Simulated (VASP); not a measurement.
# Ga15SnN16 (a cell with a defect) in VASP: single point with PBE

Aim: the single point of Ga15SnN16 (a cell with a defect) with PBE.

Everything below comes from runs of VASP 6.6.1. Logs are shortened: lines on timing, memory, paths and dates and some standing lists are left out, and cuts for length are marked.

### Step 1. The cell of the first run

The cell holds a defect, 32 atoms: a = 6.437 Å, b = 6.437 Å, c = 10.487 Å, α = 90.00°, β = 90.00°, γ = 120.00°.

### Step 2. Single point, PBE, collinear spin

File INCAR:

```
SYSTEM = Ga15SnN16
ALGO = Normal
EDIFF = 1E-6
ENCUT = 520
GGA = PE
GGA_COMPAT = .False.
ISIF = 2
ISMEAR = -1
ISPIN = 2
LASPH = .True.
LCHARG = .False.
LORBIT = 11
LREAL = Auto
LWAVE = .False.
MAGMOM = 0 0.01 0.01 0 0 0 0 0.01 0 0 0 0 0.01 0.01 0 0.04 0.02 0.02 0.02 0.02 0.02 0.02 0.02 0.07 0.01 0.02 0.09 0.05 0.02 0.02 0.02 0.03
NBANDS = 170
NELM = 200
NUPDOWN = 1.0
PREC = Accurate
SIGMA = 0.01
```

File KPOINTS:

```
k-points
0
Gamma
  1 1 1
  0 0 0
```

File POSCAR:

```
Ga15SnN16
1.0
    6.4372426918      0.0000000000      0.0000000000
   -3.2186213459      5.5748157015      0.0000000000
    0.0000000000      0.0000000000     10.4870679887
Ga N Sn
15 16 1
Direct
    0.3341262309      0.1641219985      0.2444242289
    0.1667822588      0.3317442900      0.4983985494
    0.3244607756      0.1619723405      0.7552806217
    0.1657846659      0.3352194196      0.9986663517
    0.3345560117      0.6639946004      0.2485403531
    0.1671124801      0.8319540831      0.4993847552
    0.3319319065      0.6647786610      0.7478342718
    0.1658665270      0.8324296714      1.0000029684
    0.8373380864      0.1610436683      0.2405144953
    0.8327289117      0.1643210948      0.7529073500
    0.6643721748      0.3334527334      0.9966933707
    0.8354572008      0.6666381181      0.2431286913
    0.6665422762      0.8320942336      0.4981124715
    0.8344407812      0.6711317203      0.7546665479
    0.6622658714      0.8320181848      0.9981607940
    0.3230533771      0.1593119593      0.4326389695
    0.1712445597      0.3344804940      0.1850958261
    0.3281523756      0.1642060014      0.9419414461
    0.1636721120      0.3305963680      0.6877491615
    0.3343992601      0.6646002241      0.4371259831
    0.1693101919      0.8307342361      0.1869538898
    0.3310250285      0.6662880376      0.9358568968
    0.1643023399      0.8332102784      0.6891233335
    0.8470320417      0.1511139320      0.4254940297
    0.6690470285      0.3312062830      0.1863939482
    0.8327949506      0.1652082402      0.9402344335
    0.6603109838      0.3335339885      0.7120460862
    0.8429134161      0.6835143126      0.4301519208
    0.6635576197      0.8277718725      0.1842600498
    0.8338733272      0.6699263995      0.9415569293
    0.6662249504      0.8335199098      0.6874856818
    0.6766295436      0.3322112088      0.5043654968
```

Potentials or basis: VASP PAW PBE potentials, release 64 (Ga_d, N, Sn_d).

Launch:

```sh
$ cat potpaw_PBE.64/Ga_d/POTCAR potpaw_PBE.64/N/POTCAR potpaw_PBE.64/Sn_d/POTCAR > POTCAR
$ mpirun -np 1 vasp_gam > vasp.out
```

OUTCAR:

```text
SYSTEM = Ga15SnN16
   EDIFF = 1E-6
   ENCUT = 520
   GGA = PE
   ISIF = 2
   ISMEAR = -1
   ISPIN = 2
   LASPH = .True.
   LORBIT = 11
   LREAL = Auto
   NELM = 200
   NUPDOWN = 1.0
   PREC = Accurate

 ion  position               nearest neighbor table
   1  0.334  0.164  0.244-  21 1.95  17 1.96  25 1.96  16 1.97  32 3.33
   2  0.167  0.332  0.498-  24 1.94  16 1.96  20 1.96  19 1.99  32 3.16  32 3.28
   3  0.324  0.162  0.755-  27 1.93  18 1.96  23 1.96  19 1.97  32 3.28
   4  0.166  0.335  0.999-  18 1.95  26 1.96  17 1.96  22 1.96
   5  0.335  0.664  0.249-  17 1.95  29 1.95  21 1.96  20 1.98
   6  0.167  0.832  0.499-  28 1.95  16 1.96  20 1.98  23 1.99  32 3.19  32 3.25
   7  0.332  0.665  0.748-  19 1.97  31 1.97  22 1.97  23 1.97
   8  0.166  0.832  0.000-  18 1.95  30 1.95  21 1.96  22 1.97
   9  0.837  0.161  0.241-  24 1.94  29 1.95  17 1.95  25 1.97  32 3.33
  10  0.833  0.164  0.753-  27 1.95  26 1.96  19 1.97  31 1.97  32 3.17
  11  0.664  0.333  0.997-  18 1.96  30 1.96  26 1.97  25 1.99
  12  0.835  0.667  0.243-  21 1.95  29 1.96  25 1.96  28 1.96  32 3.31
  13  0.667  0.832  0.498-  24 1.94  28 1.95  20 1.96  31 1.99  32 3.19  32 3.25
  14  0.834  0.671  0.755-  27 1.93  30 1.96  23 1.96  31 1.97  32 3.24
  15  0.662  0.832  0.998-  29 1.95  30 1.95  26 1.95  22 1.96
  16  0.323  0.159  0.433-   6 1.96   2 1.96   1 1.97  32 2.11
  17  0.171  0.334  0.185-   9 1.95   5 1.95   4 1.96   1 1.96
  18  0.328  0.164  0.942-   8 1.95   4 1.95   3 1.96  11 1.96
  19  0.164  0.331  0.688-   7 1.97  10 1.97   3 1.97   2 1.99
  20  0.334  0.665  0.437-  13 1.96   2 1.96   6 1.98   5 1.98
[... 9 lines left out ...]
  30  0.834  0.670  0.942-   8 1.95  15 1.95  14 1.96  11 1.96
  31  0.666  0.834  0.687-  10 1.97   7 1.97  14 1.97  13 1.99
  32  0.677  0.332  0.504-  28 2.11  16 2.11  24 2.13  27 2.18   2 3.16  10 3.17   6 3.19  13 3.19
                            14 3.24   6 3.25  13 3.25   2 3.28   3 3.28  12 3.31   1 3.33   9 3.33

  LATTYP: Found a hexagonal cell.
 ALAT       =     6.4372426918
 C/A-ratio  =     1.6291242215

  Lattice vectors:

 A1 = (   6.4372426918,   0.0000000000,   0.0000000000)
 A2 = (  -3.2186213459,   5.5748157015,   0.0000000000)
 A3 = (   0.0000000000,   0.0000000000,  10.4870679887)

Analysis of symmetry for initial positions (statically):
=====================================================================
 Subroutine PRICEL returns:
 Original cell was already a primitive cell.

 Routine SETGRP: Setting up the symmetry group for a
 hexagonal supercell.

 Subroutine GETGRP returns: Found  1 space group operations
 (whereof  1 operations were pure point group operations)
 out of a pool of 24 trial point group operations.

The static configuration has the point symmetry C_1 .

Analysis of symmetry for dynamics (positions and initial velocities):
=====================================================================
 Subroutine PRICEL returns:
 Original cell was already a primitive cell.

 Routine SETGRP: Setting up the symmetry group for a
 hexagonal supercell.

 Subroutine GETGRP returns: Found  1 space group operations
 (whereof  1 operations were pure point group operations)
 out of a pool of 24 trial point group operations.

The dynamic configuration has the point symmetry C_1 .

Analysis of structural, dynamic, and magnetic symmetry:
=====================================================================
 Subroutine PRICEL returns:
 Original cell was already a primitive cell.

 Routine SETGRP: Setting up the symmetry group for a
 hexagonal supercell.

 Subroutine GETGRP returns: Found  1 space group operations
 (whereof  1 operations were pure point group operations)
 out of a pool of 24 trial point group operations.

The overall configuration has the point symmetry C_1 .

 Subroutine INISYM returns: Found  1 space group operations
 (whereof  1 operations are pure point group operations),
 and found     1 'primitive' translations

----------------------------------------------------------------------------------------

                                     Primitive cell

  volume of cell :     376.3436

  direct lattice vectors                    reciprocal lattice vectors
     6.437242692  0.000000000  0.000000000     0.155346015  0.089689064  0.000000000
    -3.218621346  5.574815702  0.000000000     0.000000000  0.179378127  0.000000000
     0.000000000  0.000000000 10.487067989     0.000000000  0.000000000  0.095355537

[... 108 lines left out ...]
   NGXF,Y,Z  is equivalent  to a cutoff of  24.79, 24.79, 25.36 a.u.
 SYSTEM =  Ga15SnN16
   PREC   = accura    normal or accurate (medium, high low for compatibility)
   ISTART =      0    job   : 0-new  1-cont  2-samecut
   ICHARG =      2    charge: 1-file 2-atom 10-const
   ISPIN  =      2    spin polarized calculation?
   LNONCOLLINEAR =      F non collinear calculations
   LSORBIT =      F    spin-orbit coupling
   LASPH  =      T    aspherical Exc in radial PAW
   ENCUT  =  520.0 eV  38.22 Ry    6.18 a.u.  11.97 11.97 19.50*2*pi/ulx,y,z
   NELM   =    200;   NELMIN=  2; NELMDL= -5     # of ELM steps
   EDIFF  = 0.1E-05   stopping-criterion for ELM
   LREAL  =      T    real-space projection
   EDIFFG = 0.1E-04   stopping-criterion for IOM
   NSW    =      0    number of steps for IOM
   IBRION =     -1    ionic relax: 0-MD 1-quasi-New 2-CG
   NFREE  =      0    steps in history (QN), initial steepest desc. (CG)
   ISIF   =      2    stress and relaxation
   ISYM   =      2    0-nonsym 1-usesym 2-fastsym
   POTIM  = 0.5000    time-step for ionic-motion
   TEBEG  =    0.0;   TEEND  =   0.0 temperature during run
   PSTRESS=    0.0 pullay stress
   NELECT =     289.0000    total number of electrons
   NUPDOWN=       1.0000    fix difference up-down
   EMIN   =  10.00;   EMAX   =-10.00  energy-range for DOS
   EFERMI =   0.00;   METHOD = LEGACY
   ISMEAR =    -1;   SIGMA  =   0.01  broadening in eV -4-tet -1-fermi 0-gaus
   EFERMI_NEDOS =   21; number of points for ismear=-14 and -15
   IALGO  =     38    algorithm
   IMIX   =      4    mixing-type and parameters
     AMIX     =   0.40;   BMIX     =  1.00
     AMIX_MAG =   1.60;   BMIX_MAG =  1.00
  volume/ion in A,a.u.               =      11.76        79.37
  Fermi-wavevector in a.u.,A,eV,Ry     =   1.499153  2.832988 30.578545  2.247460
  Thomas-Fermi vector in A             =   2.610820
   LORBIT       =     11    0 simple, 1 ext, 2 COOP (PROOUT), +10 PAW based schemes
   GGA     = PE    functional components
   LHFCALC =     F    Hartree Fock is set to
   AEXX    =    0.0000 exact exchange contribution
   IVDW    =     0    specifies the selected vdW correction
   LEPSILON=     F    determine dielectric tensor
   LRPA    =     F    only Hartree local field effects (RPA)
 spin polarized calculation
  energy-cutoff  :      520.00
  volume of cell :      376.34
 maximum number of plane-waves:      5057
 NGX is ok and might be reduce to    48
   NGX = 23   NGY = 23   NGZ = 39

 number of electron     288.9999942 magnetization       0.9999894

 Free energy of the ion-electron system (eV)
  ---------------------------------------------------
  ext. energy  EPLUGINS =         0.00000000
  ---------------------------------------------------
  free energy    TOTEN  =      -180.32084011 eV

  energy without entropy =     -180.32084011  energy(sigma->0) =     -180.32084011

 E-fermi :   5.9993     XC(G=0): -11.5252

 val. band max:        6.8451975181   @ k =   0.0000   0.0000   0.0000
 cond. band min:       7.0153493780   @ k =   0.0000   0.0000   0.0000
 fundamental gap:      0.1701518599
 Fermi energy:         7.1749646245

 spin component 1

 k-point     1 :       0.0000    0.0000    0.0000
  band No.  band energies     occupation
      1     -15.5506      1.00000
      2     -15.5309      1.00000
      3     -15.5169      1.00000
      4     -15.4127      1.00000
      5     -15.4022      1.00000
      6     -10.3364      1.00000
[... 148 lines left out ...]
    155      10.1758      0.00000
    156      10.3461      0.00000
 Fermi energy:         5.9993253545

 spin component 2

 k-point     1 :       0.0000    0.0000    0.0000
  band No.  band energies     occupation
      1     -15.5207      1.00000
      2     -15.5051      1.00000
      3     -15.4935      1.00000
      4     -15.3848      1.00000
      5     -15.3757      1.00000
      6     -10.2746      1.00000
[... 148 lines left out ...]
    155      10.2351      0.00000
    156      10.4085      0.00000
 [bands above 156 left out]

------------------------ aborting loop because EDIFF is reached ----------------------------------------

  FORCE on cell =-STRESS in cart. coord.  units (eV):
  Direction    XX          YY          ZZ          XY          YZ          ZX
  --------------------------------------------------------------------------------------
  -------------------------------------------------------------------------------------
  Total       23.6940147     24.2953255      1.4051178      0.2785970      0.0008398     -0.2128280
  in kB      100.8706348    103.4305473      5.9818957      1.1860487      0.0035753     -0.9060558
  external PRESSURE =      70.0943593 kB  Pullay stress =       0.0000000 kB

 VOLUME and BASIS-vectors are now :
 -----------------------------------------------------------------------------
  energy-cutoff  :      520.00
  volume of cell :      376.34
      direct lattice vectors                 reciprocal lattice vectors
     6.437242692  0.000000000  0.000000000     0.155346015  0.089689064  0.000000000
    -3.218621346  5.574815702  0.000000000     0.000000000  0.179378127  0.000000000
     0.000000000  0.000000000 10.487067989     0.000000000  0.000000000  0.095355537

 POSITION                                       TOTAL-FORCE (eV/Angst)
 -----------------------------------------------------------------------------------
      1.62261      0.91495      2.56329        -0.036038      0.003081      0.056043
      0.00586      1.84941      5.22674         0.347086      0.038216      0.317749
      1.56731      0.90297      7.92068        -0.285581     -0.115349      0.325900
     -0.01175      1.86879     10.47308         0.055305     -0.015924      0.226109
      0.01647      3.70165      2.60646        -0.074436      0.042140      0.112519
     -1.60200      4.63799      5.23708         0.155955      0.090250      0.288178
[... 24 lines left out ...]
      1.60587      4.64672      7.20971         0.016410      0.054911     -0.494516
      3.28637      1.85202      5.28932        -0.449572     -0.060533     -0.128797
 -----------------------------------------------------------------------------------
    total drift:                                0.000411     -0.001529      0.001319

  FREE ENERGIE OF THE ION-ELECTRON SYSTEM (eV)
  ---------------------------------------------------
  free  energy   TOTEN  =      -180.3208401059 eV

  energy  without entropy=     -180.3208401059  energy(sigma->0) =     -180.32084011

 total charge

# of ion       s       p       d       tot
------------------------------------------
    1        0.747   0.882  10.176  11.805
    2        0.760   0.881  10.175  11.816
    3        0.759   0.896  10.185  11.841
    4        0.755   0.897  10.183  11.835
    5        0.753   0.883  10.177  11.813
    6        0.757   0.875  10.171  11.803
[... 24 lines left out ...]
   31        1.196   2.558   0.000   3.754
   32        1.056   1.174  10.175  12.405
--------------------------------------------------
tot         31.589  55.531 162.853 249.973

 magnetization (x)

# of ion       s       p       d       tot
------------------------------------------
    1        0.008  -0.000  -0.000   0.007
    2        0.013  -0.001  -0.000   0.011
    3        0.015  -0.001  -0.000   0.014
    4        0.012   0.000  -0.000   0.011
    5        0.011  -0.000  -0.000   0.010
    6        0.011  -0.001  -0.000   0.010
[... 24 lines left out ...]
   31        0.016  -0.000   0.000   0.016
   32        0.063  -0.004   0.000   0.060
--------------------------------------------------
tot          0.546   0.105  -0.005   0.646
```

Wall time 14 min (1 thread of Intel Xeon 8259CL, shared host); peak memory 0.58 GiB.

What came out:

| Property | Result |
| --- | --- |
| Free energy | -180.3208 eV |
| Pressure | 7.0 GPa |
| Largest force | 0.982 eV/Å |
| Net moment | 1.00 μB per cell |
| Site moments | Ga +0.01; N +0.04, +0.02, +0.01, +0.06, +0.08, +0.05 (each value once); Sn +0.06 μB |
| Valence electrons inside the program's atomic spheres | Ga 11.80, 11.82, 11.84, 11.81, 11.79, 11.83 (each value once); N 3.77, 3.78, 3.75, 3.76 (each value once); Sn 12.40 |

Forces on the atoms (eV/Å):
```
Ga  -0.036  0.003  0.056
Ga   0.347  0.038  0.318
Ga  -0.286 -0.115  0.326
Ga   0.055 -0.016  0.226
Ga  -0.074  0.042  0.113
Ga   0.156  0.090  0.288
Ga  -0.086  0.069  0.408
Ga   0.073 -0.053  0.215
Ga  -0.135  0.104 -0.031
Ga   0.224 -0.147  0.584
Ga   0.100 -0.028  0.325
Ga  -0.001  0.015  0.008
Ga   0.053 -0.206  0.372
Ga  -0.063  0.329  0.411
Ga   0.058 -0.033  0.210
N    0.594  0.330  0.006
N   -0.027 -0.110 -0.090
N    0.088  0.101 -0.324
N   -0.123 -0.003 -0.500
N   -0.231  0.029  0.073
N   -0.051  0.026 -0.126
N    0.014 -0.010 -0.378
N    0.065 -0.133 -0.569
N   -0.718  0.502  0.289
N    0.019 -0.027 -0.057
N   -0.101  0.055 -0.296
N    0.406 -0.046 -0.893
N    0.083 -0.737  0.071
N    0.076  0.072 -0.082
N   -0.044 -0.136 -0.331
N    0.016  0.055 -0.495
Sn  -0.450 -0.061 -0.129
```

Caveat: the k points lie up to 1.13 Å⁻¹ apart, too coarse for converged energies, forces and pressures; spin-orbit coupling is left out, which moves the levels of the heavy elements; the total moment is fixed, so each spin has its own Fermi level and the state may be an excited one.
